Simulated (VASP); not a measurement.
# ZnSe in VASP: further runs, part 2 of 2

VASP 6.6.1. The steps go on from the part before.

## Step 3: Single point, PBE+D3(BJ)

This run uses another cell than the first one.

Contents of INCAR:

```
PREC = Accurate
ENCUT = 400
EDIFF = 1E-6
ISMEAR = 0
SIGMA = 0.05
LREAL = F
LASPH = T
NELM = 120
ALGO = Normal
ISIF = 2
LWAVE = F
LCHARG = F
LDIPOL = T
IDIPOL = 3
DIPOL = 0.5 0.5 0.500
GGA = PE
IVDW = 12
NBANDS = 16
GGA_COMPAT = F
NELMDL = -8
```

Contents of KPOINTS:

```
regular mesh
0
Gamma
  9 9 1
```

Contents of POSCAR:

```
ZnSe
1.0
    4.0619527523     -0.0000000029      0.0000000000
   -2.0309763737      3.5177542739      0.0000000000
    0.0000000000      0.0000000000     20.4839998432
Zn Se
1 1
Direct
    0.3333333333      0.6666666667      0.5066983616
    0.6666666667      0.3333333333      0.4933016384
```

Potentials or basis: VASP PAW PBE potentials, release 64 (Zn, Se).

Launch:

```bash
$ cat potpaw_PBE.64/Zn/POTCAR potpaw_PBE.64/Se/POTCAR > POTCAR
$ mpirun -np 1 vasp_std > vasp.out
```

OUTCAR:

```text
PREC = Accurate
   ENCUT = 400
   EDIFF = 1E-6
   ISMEAR = 0
   LREAL = F
   LASPH = T
   NELM = 120
   ISIF = 2
   GGA = PE
   IVDW = 12
   NELMDL = -8
 IVDW          = 12

 ion  position               nearest neighbor table
   1  0.333  0.667  0.507-   2 2.36   2 2.36   2 2.36
   2  0.667  0.333  0.493-   1 2.36   1 2.36   1 2.36

  LATTYP: Found a hexagonal cell.
 ALAT       =     4.0619527523
 C/A-ratio  =     5.0428946599

  Lattice vectors:

 A1 = (   4.0619527523,  -0.0000000029,   0.0000000000)
 A2 = (  -2.0309763737,   3.5177542739,   0.0000000000)
 A3 = (   0.0000000000,   0.0000000000,  20.4839998432)

Analysis of symmetry for initial positions (statically):
=====================================================================
 Subroutine PRICEL returns:
 Original cell was already a primitive cell.

 Routine SETGRP: Setting up the symmetry group for a
 hexagonal supercell.

 Subroutine GETGRP returns: Found  6 space group operations
 (whereof  6 operations were pure point group operations)
 out of a pool of 24 trial point group operations.

The static configuration has the point symmetry C_3v.

Analysis of symmetry for dynamics (positions and initial velocities):
=====================================================================
 Subroutine PRICEL returns:
 Original cell was already a primitive cell.

 Routine SETGRP: Setting up the symmetry group for a
 hexagonal supercell.

 Subroutine GETGRP returns: Found  6 space group operations
 (whereof  6 operations were pure point group operations)
 out of a pool of 24 trial point group operations.

The dynamic configuration has the point symmetry C_3v.

 Subroutine INISYM returns: Found  6 space group operations
 (whereof  6 operations are pure point group operations),
 and found     1 'primitive' translations

----------------------------------------------------------------------------------------

                                     Primitive cell

  volume of cell :     292.6949

  direct lattice vectors                    reciprocal lattice vectors
     4.061952752 -0.000000003  0.000000000     0.246187009  0.142136136  0.000000000
    -2.030976374  3.517754274  0.000000000     0.000000000  0.284272272  0.000000000
     0.000000000  0.000000000 20.483999843     0.000000000  0.000000000  0.048818590

  length of vectors
     4.061952752  4.061952752 20.483999843     0.284272272  0.284272272  0.048818590

  position of ions in fractional coordinates (direct lattice)
     0.333333333  0.666666667  0.506698362
     0.666666667  0.333333333  0.493301638

  ion indices of the primitive-cell ions
   primitive index   ion index
                 1           1
                 2           2

----------------------------------------------------------------------------------------

 KPOINTS: regular mesh

Automatic generation of k-mesh.
 Grid dimensions read from file:
 generate k-points for:    9    9    1

 Generating k-lattice:
[... 22 lines left out ...]
  0.333333  0.000000  0.000000      6.000000
  0.444444 -0.000000  0.000000      6.000000
  0.111111  0.111111  0.000000      6.000000
  0.222222  0.111111  0.000000     12.000000
  0.333333  0.111111  0.000000     12.000000
  0.444444  0.111111  0.000000      6.000000
  0.222222  0.222222  0.000000      6.000000
  0.333333  0.222222  0.000000     12.000000
  0.333333  0.333333  0.000000      2.000000
   k-points           NKPTS =     12   k-points in BZ     NKDIM =     12   number of bands    NBANDS=     16
   number of dos      NEDOS =    301   number of ions     NIONS =      2
   total plane-waves  NPLWV = 109760
   dimension x,y,z NGX =    28 NGY =   28 NGZ =  140
   dimension x,y,z NGXF=    56 NGYF=   56 NGZF=  280
   ions per type =               1   1
   NGX,Y,Z   is equivalent  to a cutoff of  11.46, 11.46, 11.36 a.u.
   NGXF,Y,Z  is equivalent  to a cutoff of  22.92, 22.92, 22.72 a.u.
 SYSTEM =  unknown system
   PREC   = accura    normal or accurate (medium, high low for compatibility)
   ISTART =      0    job   : 0-new  1-cont  2-samecut
   ICHARG =      2    charge: 1-file 2-atom 10-const
   ISPIN  =      1    spin polarized calculation?
   LNONCOLLINEAR =      F non collinear calculations
   LSORBIT =      F    spin-orbit coupling
   LASPH  =      T    aspherical Exc in radial PAW
   ENCUT  =  400.0 eV  29.40 Ry    5.42 a.u.   6.62  6.62 33.40*2*pi/ulx,y,z
   NELM   =    120;   NELMIN=  2; NELMDL= -8     # of ELM steps
   EDIFF  = 0.1E-05   stopping-criterion for ELM
   LREAL  =      F    real-space projection
   EDIFFG = 0.1E-04   stopping-criterion for IOM
   NSW    =      0    number of steps for IOM
   IBRION =     -1    ionic relax: 0-MD 1-quasi-New 2-CG
   NFREE  =      0    steps in history (QN), initial steepest desc. (CG)
   ISIF   =      2    stress and relaxation
   ISYM   =      2    0-nonsym 1-usesym 2-fastsym
   POTIM  = 0.5000    time-step for ionic-motion
   TEBEG  =    0.0;   TEEND  =   0.0 temperature during run
   PSTRESS=    0.0 pullay stress
   NELECT =      18.0000    total number of electrons
   NUPDOWN=      -1.0000    fix difference up-down
   EMIN   =  10.00;   EMAX   =-10.00  energy-range for DOS
   EFERMI =   0.00;   METHOD = LEGACY
   ISMEAR =     0;   SIGMA  =   0.05  broadening in eV -4-tet -1-fermi 0-gaus
   EFERMI_NEDOS =   21; number of points for ismear=-14 and -15
   IALGO  =     38    algorithm
   IMIX   =      4    mixing-type and parameters
     AMIX     =   0.40;   BMIX     =  1.00
     AMIX_MAG =   1.60;   BMIX_MAG =  1.00
  volume/ion in A,a.u.               =     146.35       987.60
  Fermi-wavevector in a.u.,A,eV,Ry     =   0.646191  1.221123  5.681280  0.417562
  Thomas-Fermi vector in A             =   1.714092
   LORBIT       =      0    0 simple, 1 ext, 2 COOP (PROOUT), +10 PAW based schemes
   GGA     = PE    functional components
   LHFCALC =     F    Hartree Fock is set to
   AEXX    =    0.0000 exact exchange contribution
   IVDW    =    12    specifies the selected vdW correction
   LEPSILON=     F    determine dielectric tensor
   LRPA    =     F    only Hartree local field effects (RPA)
 non-spin polarized calculation
 Gauss-broadening in eV      SIGMA  =   0.05
  energy-cutoff  :      400.00
  volume of cell :      292.69
 maximum number of plane-waves:      5371
 NGX is ok and might be reduce to    28
   NGX = 13   NGY = 13   NGZ = 67

 dipolmoment           0.000000      0.000000      0.000001 electrons x Angstroem

 number of electron      17.9999996 magnetization

 dipolmoment           0.000000      0.000000     -0.045542 electrons x Angstroem

 Free energy of the ion-electron system (eV)
  ---------------------------------------------------
  ext. energy  EPLUGINS =         0.00000000
  ---------------------------------------------------
  free energy    TOTEN  =        -5.54248619 eV

  energy without entropy =       -5.54248619  energy(sigma->0) =       -5.54248619

 E-fermi :  -4.5767     XC(G=0):  -2.0299

 val. band max:       -4.7946132623   @ k =   0.0000   0.0000   0.0000
 cond. band min:      -2.9016241649   @ k =   0.0000   0.0000   0.0000
 fundamental gap:      1.8929890974
 Fermi energy:        -4.5767375737

 k-point     1 :       0.0000    0.0000    0.0000
  band No.  band energies     occupation
      1     -17.0316      2.00000
      2     -11.1285      2.00000
      3     -11.1285      2.00000
      4     -10.6919      2.00000
      5     -10.6919      2.00000
      6     -10.6267      2.00000
[... 205 lines left out ...]
      3     -10.8410      2.00000
      4     -10.7808      2.00000
      5     -10.7218      2.00000
      6     -10.4056      2.00000
[... 8 lines left out ...]
     15       4.4662      0.00000
     16       4.5454      0.00000

------------------------ aborting loop because EDIFF is reached ----------------------------------------

 vacuum level on the upper side and lower side of the slab       (xc-potential included)        -0.446         0.162

 Edisp (eV)   -0.27242

 E8    (eV) :    -0.1220

  FORCE on cell =-STRESS in cart. coord.  units (eV):
  Direction    XX          YY          ZZ          XY          YZ          ZX
  --------------------------------------------------------------------------------------
  -------------------------------------------------------------------------------------
  Total       0.05401     0.05401    -0.06584    -0.00000     0.00000     0.00000
  in kB       0.29565     0.29565    -0.36042    -0.00000     0.00000     0.00000
  external pressure =        0.08 kB  Pullay stress =        0.00 kB

 VOLUME and BASIS-vectors are now :
 -----------------------------------------------------------------------------
  energy-cutoff  :      400.00
  volume of cell :      292.69
      direct lattice vectors                 reciprocal lattice vectors
     4.061952752 -0.000000003  0.000000000     0.246187009  0.142136136  0.000000000
    -2.030976374  3.517754274  0.000000000     0.000000000  0.284272272  0.000000000
     0.000000000  0.000000000 20.483999843     0.000000000  0.000000000  0.048818590

 POSITION                                       TOTAL-FORCE (eV/Angst)
 -----------------------------------------------------------------------------------
      0.00000      2.34517     10.37921        -0.000000     -0.000000      0.003039
      2.03098      1.17258     10.10479         0.000000      0.000000     -0.003039
 -----------------------------------------------------------------------------------
    total drift:                               -0.000006      0.000004     -0.000200

  FREE ENERGIE OF THE ION-ELECTRON SYSTEM (eV)
  ---------------------------------------------------
  free  energy   TOTEN  =        -5.8149032483 eV

  energy  without entropy=       -5.8149032483  energy(sigma->0) =       -5.81490325

 vacuum level on the upper side and lower side of the slab         0.629         1.228
```

OSZICAR:

```text
N       E                     dE             d eps       ncg     rms          rms(c)
DAV:   1     0.866338223466E+02    0.86634E+02   -0.57087E+03   384   0.664E+02
DAV:   2     0.323033596056E+01   -0.83403E+02   -0.80295E+02   472   0.170E+02
DAV:   3    -0.577667938640E+01   -0.90070E+01   -0.89521E+01   448   0.547E+01
[... 14 lines left out ...]
DAV:  18    -0.554244400866E+01   -0.54903E-04   -0.33537E-06   336   0.983E-03    0.140E-03
DAV:  19    -0.554246999522E+01   -0.25987E-04   -0.61033E-07   376   0.526E-03    0.817E-04
DAV:  20    -0.554247935480E+01   -0.93596E-05   -0.17782E-07   344   0.192E-03    0.692E-04
DAV:  21    -0.554248520970E+01   -0.58549E-05   -0.21911E-07   312   0.193E-03    0.485E-04
DAV:  22    -0.554248618759E+01   -0.97789E-06   -0.27150E-08   328   0.857E-04
   1 F= -.58149032E+01 E0= -.58149032E+01  d E =-.394961E-11
```

Run time: 63 s. Hardware: 1 thread of Intel Xeon 8481C, shared host; peak memory 0.34 GiB.

What came out:

| Quantity | Value |
| --- | --- |
| Free energy | -5.8149 eV |
| Largest force | 0.003 eV/Å |
| Band gap on the k mesh | 1.89 eV |
| Dispersion energy per atom | -0.136 eV |

Forces on the atoms (eV/Å):
```
Zn   0.000  0.000  0.003
Se   0.000  0.000 -0.003
```
